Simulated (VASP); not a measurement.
Set up this calculation in VASP 6.6.1, as the native input.

| Item | Value |
| --- | --- |
| Task | single point |
| Functional | r2SCAN |
| Potentials or basis | VASP PAW PBE potentials, release 64 (Pt, O, S) |
| Cutoff | 520 eV |
| k mesh | 9 × 9 × 1 |
| Occupations | gaussian, width 0.01 eV |
| Spin | no spin polarisation |
| Dipole correction | yes |
| Further INCAR settings | ALGO = Normal; EDIFF = 1e-06; NBANDS = 18 |

System: PtSO, a slab with vacuum.

```
CELL_PARAMETERS angstrom
3.34291 0.00000 0.00000
-1.67146 2.89505 0.00000
0.00000 0.00000 29.10783
ATOMIC_POSITIONS crystal
Pt 0.00000 0.00000 0.31190
O 0.33333 0.66667 0.34504
S 0.66667 0.33333 0.27064
```

The input as run:

POSCAR

```
PtSO
1.0
    3.3429149168      0.0000000000      0.0000000000
   -1.6714574584      2.8950492407      0.0000000000
    0.0000000000      0.0000000000     29.1078253048
Pt O S
1 1 1
Direct
    0.0000000000      0.0000000000      0.3119033094
    0.3333333333      0.6666666667      0.3450409456
    0.6666666667      0.3333333333      0.2706413587
```

INCAR.step1

```
SYSTEM = PtSO
PREC = Accurate
ENCUT = 520
ISMEAR = 0
SIGMA = 0.01
LREAL = .False.
LASPH = .True.
NELM = 80
LDIPOL = .True.
IDIPOL = 3
DIPOL = 0.5 0.5 0.309
NBANDS = 18
GGA = PE
ALGO = Normal
EDIFF = 1E-4
LWAVE = .True.
LCHARG = .False.
```

INCAR.step2

```
SYSTEM = PtSO
PREC = Accurate
ENCUT = 520
EDIFF = 1E-6
ISMEAR = 0
SIGMA = 0.01
LREAL = .False.
LASPH = .True.
NELM = 80
ALGO = Normal
ISIF = 2
LWAVE = .False.
LCHARG = .False.
LDIPOL = .True.
IDIPOL = 3
DIPOL = 0.5 0.5 0.309
METAGGA = R2SCAN
LMIXTAU = .True.
NBANDS = 18
ISTART = 1
```

KPOINTS

```
Automatic mesh
0
Gamma
  9 9 1
  0 0 0
```

Potentials or basis: VASP PAW PBE potentials, release 64 (Pt, O, S).

Launch:

```sh
$ cat potpaw_PBE.64/Pt/POTCAR potpaw_PBE.64/O/POTCAR potpaw_PBE.64/S/POTCAR > POTCAR
$ cp INCAR.step1 INCAR
$ mpirun -np 1 vasp_std > vasp.out
$ cp INCAR.step2 INCAR
$ mpirun -np 1 vasp_std > vasp.out
```

It gave:

```
Largest force          : 0.063 eV/Å
Band gap on the k mesh : 1.49 eV (least direct gap 1.88 eV)
```

Caveat: the PAW data sets were made with another functional, which shifts forces and pressure a little; spin-orbit coupling is left out, which moves the levels of the heavy elements.

Run time: 3.6 min on 1 thread of AMD EPYC 9R45 96-Core Processor (Zen 5), with other jobs on the host, peak memory 0.45 GiB.
